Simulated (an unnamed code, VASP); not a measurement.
## KLu2Al3: VASP beside the unnamed code

```
CELL_PARAMETERS angstrom
6.14682 0.00000 0.00000
-3.07341 5.32330 0.00000
0.00000 0.00000 4.95304
ATOMIC_POSITIONS crystal
K 0.00000 0.00000 0.00000
Lu 0.33333 0.66667 0.00000
Lu 0.66667 0.33333 0.00000
Al 0.50000 0.00000 0.50000
Al 0.50000 0.50000 0.50000
Al 0.00000 0.50000 0.50000
```

Change from the starting cell: species swapped into the LaAl2Ag3 type (P6/mmm, No. 191).

Alike in both runs: functional PBE; k mesh 6 × 6 × 4; occupations gaussian, width 0.1 eV; no spin polarisation.

The unnamed code relaxed the structure, and its values are those at the end. VASP's run is a single point on that final structure, the one shown.

```csv
,VASP,unnamed code
version,VASP 6.6.1,unnamed code
potentials or method,"VASP PAW PBE potentials, release 64 (K_sv, Lu, Al)","scalar-relativistic, plane waves, PAW"
plane-wave cutoff (eV),600,420
valence electrons in the cell,68,68
```

The unnamed code gave:

```
gap on the k mesh at the Fermi level (eV) : none
pressure (GPa)                            : 0.4
```

**Question.** Estimate VASP's values.

**Answer.** gap on the k mesh at the Fermi level (eV): none; pressure (GPa): 0.5.

A gap of «none» marks a metal or a gap that the smearing closes.

Spin-orbit coupling is off throughout.

Time and hardware:

|  | VASP | unnamed code |
| --- | --- | --- |
| wall time | not given | 101 s |
| run on | 1 core | 1 thread |
| processor | virtual AMD Turin | Arm Neoverse N1 |
| launch command | `mpirun -np 1 vasp_std > vasp.out` | `dft run input.yaml --threads 1 --pin off --max-ram 2560MiB --backend cpu --events-out ev --progress --plain --runs-dir out` |

Each time is that of a single run on a host shared with other jobs, which can slow it. The unnamed code's time covers its whole relaxation, of 5 steps. The unnamed code was a development build. These times show the scale of the cost.
